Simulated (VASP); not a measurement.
Wanted: the native input for a VASP 6.6.1 run.

```yaml
Task: single point
Functional: PBE
Potentials_or_basis: VASP PAW PBE potentials, release 64 (Ta_pv, Tl_d, P)
Cutoff: 500 eV
k_mesh: 4 × 4 × 4
Occupations: gaussian, width 0.2 eV
Spin: no spin polarisation
Dipole_correction: no
Further_INCAR_settings: ALGO = Normal; EDIFF = 1e-06; NBANDS = 39
```

The structure of TaTl3P2 lies in POSCAR:

```
TaTl3P2
1.0
    4.5531406616      0.0000000000      0.0000000000
    0.0000000000      1.9010986151      8.8926408079
    0.0000000000     -1.9010986151      8.8926408079
Ta Tl P
1 3 2
Direct
    0.0000000000      0.7658164651      0.7658164651
    0.5000000000      0.2378092943      0.2378092943
    0.0000000000      0.4187032766      0.4187032766
    0.5000000000      0.5652837440      0.5652837440
    0.0000000000      0.1643650989      0.1643650989
    0.5000000000      0.8478048612      0.8478048612
```

The cell was generated, and may not be a known phase.

These files were run (other wordings do the same):

INCAR

```
PREC = Accurate
ENCUT = 500
EDIFF = 1E-6
ISMEAR = 0
SIGMA = 0.2
LREAL = False
LASPH = True
NELM = 120
ALGO = Normal
ISIF = 2
LWAVE = False
LCHARG = True
GGA = PE
LELF = True
LVHAR = True
NBANDS = 39
GGA_COMPAT = False
```

KPOINTS

```
regular mesh
0
Gamma
  4 4 4
```

Potentials or basis: VASP PAW PBE potentials, release 64 (Ta_pv, Tl_d, P).

Launch:

```bash
$ cat potpaw_PBE.64/Ta_pv/POTCAR potpaw_PBE.64/Tl_d/POTCAR potpaw_PBE.64/P/POTCAR > POTCAR
$ mpirun -np 1 vasp_std > vasp.out
```

It gave:

```json
{
  "Pressure": "-0.3 GPa",
  "Largest force": "0.084 eV/Å",
  "Band gap on the k mesh": "zero (bands 30 and 31 overlap by 1.08 eV)"
}
```

Caveat: the k points lie up to 0.42 Å⁻¹ apart, too coarse for converged energies and pressures of a metal; spin-orbit coupling is left out, which moves the levels of the heavy elements.

It took 3.6 min on 1 thread of Intel Xeon 8481C, on a shared host, peak memory 0.45 GiB.
